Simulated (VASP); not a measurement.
# Ti3O4: relaxation of cell and atoms with PBE

The system is Ti3O4.

```
Ti O
1.0
     5.50143    0.00000    0.00000
    -2.75072    4.76438    0.00000
     0.00000    0.00000    3.66789
Ti O
3 4
Direct
  0.50000 0.00000 0.00000
  0.00000 0.50000 0.00000
  0.50000 0.50000 0.00000
  0.50000 0.00000 0.50000
  0.00000 0.50000 0.50000
  0.50000 0.50000 0.50000
  0.00000 0.00000 0.00000
```

The cell was built from a structure type or drawn by symmetry, and may not be a known phase.

| Property | Result |
| --- | --- |
| Program | VASP 6.6.1 |
| Task | relaxation of cell and atoms |
| Functional | PBE |
| Potentials or basis | VASP PAW PBE potentials, release 64 (Ti_sv, O) |
| Cutoff | 600 eV |
| k mesh | 6 × 6 × 6 |
| Occupations | gaussian, width 0.1 eV |
| Spin | no spin polarisation |
| Dipole correction | no |
| Further INCAR settings | ALGO = Normal; EDIFF = 1e-07; IBRION = 2; EDIFFG = -0.04; NSW = 90; ISIF = 3 |

The relaxed volume is 13.74 Å³/atom and the relaxed cell is a = 5.501 Å, b = 5.501 Å, c = 3.670 Å, α = 90.00°, β = 90.00°, γ = 120.00°. The space group after relaxing (to 0.1 Å) is P6/mmm (No. 191). The energy gained by relaxing is 0.0 meV/atom and the ionic steps are 3. The pressure after relaxing is -0.1 GPa and the band gap on the k mesh is zero (bands 30 and 31 overlap by 1.10 eV).

Final structure:
```cif
data_structure
_symmetry_space_group_name_H-M 'P 1'
_symmetry_Int_Tables_number 1
_cell_length_a 5.5010
_cell_length_b 5.5010
_cell_length_c 3.6701
_cell_angle_alpha 90.000
_cell_angle_beta 90.000
_cell_angle_gamma 120.000
_cell_volume 96.18
loop_
_atom_site_label
_atom_site_type_symbol
_atom_site_fract_x
_atom_site_fract_y
_atom_site_fract_z
_atom_site_occupancy
Ti1 Ti 0.50000 0.00000 0.00000 1
Ti2 Ti 0.00000 0.50000 0.00000 1
Ti3 Ti 0.50000 0.50000 0.00000 1
O1 O 0.50000 0.00000 0.50000 1
O2 O 0.00000 0.50000 0.50000 1
O3 O 0.50000 0.50000 0.50000 1
O4 O 0.00000 0.00000 0.00000 1
```

Levels at points of the mesh, in eV from the Fermi level:
```csv
k point,band 26,band 27,band 28,band 29,band 30,band 31,band 32,band 33,band 34,band 35
"(0.00, 0.00, 0.00)",-1.11,-0.72,-0.72,-0.68,-0.68,-0.11,-0.01,0.51,0.92,0.92
"(0.50, 0.00, 0.00)",-1.25,-0.93,-0.88,-0.32,0.52,0.61,0.89,1.08,1.46,1.57
"(0.00, 0.00, 0.50)",-1.86,-1.66,-1.66,-0.74,-0.55,-0.55,0.84,2.43,2.43,3.20
"(0.50, 0.00, 0.50)",-2.07,-1.94,-1.18,-0.35,0.20,0.32,0.87,1.91,1.97,2.86
```

Wall time 12 min on 1 thread of Intel Xeon 8259CL, with other jobs on the host, peak memory 0.32 GiB.

Caveat: semilocal functionals often make such compounds metallic where correlation or magnetic order opens a gap, which also shifts bond lengths.
